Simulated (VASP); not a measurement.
A run of VASP 6.6.1 is set up as follows.

Contents of INCAR:

```
SYSTEM = Ba2NaCuO6
PREC = Accurate
ENCUT = 600
EDIFF = 1E-6
ISMEAR = -1
SIGMA = 0.1
LREAL = .False.
LASPH = .True.
NELM = 120
ALGO = Normal
ISIF = 2
LWAVE = .False.
LCHARG = .True.
GGA = PE
LELF = .True.
LVHAR = .True.
NBANDS = 48
GGA_COMPAT = .False.
```

KPOINTS

```
Automatic mesh
0
Gamma
  7 7 7
  0 0 0
```

The input POSCAR:

```
Ba2NaCuO6
1.0
    0.0000000000      4.0877380000      4.0877380000
    4.0877380000      0.0000000000      4.0877380000
    4.0877380000      4.0877380000      0.0000000000
Na Ba Cu O
1 2 1 6
Direct
    0.5000000000      0.5000000000      0.5000000000
    0.2500000000      0.2500000000      0.2500000000
    0.7500000000      0.7500000000      0.7500000000
    0.0000000000      0.0000000000      0.0000000000
    0.7760000000      0.2240000000      0.2240000000
    0.2240000000      0.7760000000      0.2240000000
    0.2240000000      0.7760000000      0.7760000000
    0.7760000000      0.2240000000      0.7760000000
    0.2240000000      0.2240000000      0.7760000000
    0.7760000000      0.7760000000      0.2240000000
```

Potentials or basis: VASP PAW PBE potentials, release 64 (Na_pv, Ba_sv, Cu, O).

The run is started by

```bash
$ cat potpaw_PBE.64/Na_pv/POTCAR potpaw_PBE.64/Ba_sv/POTCAR potpaw_PBE.64/Cu/POTCAR potpaw_PBE.64/O/POTCAR > POTCAR
$ mpirun -np 1 vasp_std > vasp.out
```

**Question.** Predict the pressure.

**Answer.** 5.9 GPa.

**Question.** Estimate the band gap on the k mesh.

**Answer.** Zero (bands 37 and 38 overlap by 0.33 eV).

**Question.** What does it give for the largest force?

**Answer.** 0.540 eV/Å.

Forces on the atoms (eV/Å):
```
Na   0.000  0.000  0.000
Ba   0.000  0.000  0.000
Ba   0.000  0.000  0.000
Cu   0.000  0.000  0.000
O    0.540  0.000  0.000
O    0.000  0.540  0.000
O   -0.540  0.000  0.000
O    0.000 -0.540  0.000
O    0.000  0.000  0.540
O    0.000  0.000 -0.540
```

Caveat: the cell stands under pressure; spin-orbit coupling is left out, which moves the levels of the heavy elements; semilocal functionals often make such compounds metallic where correlation or magnetic order opens a gap, which also shifts bond lengths. With open d or f shells a metallic result of PBE can be an artefact of self-interaction; +U or a hybrid may open a gap.

Timing: the PBE single point behind this (10 atoms in its input) took 4.4 min on one MPI rank of Intel Xeon 8481C. The host was shared with other jobs, which can slow a run.
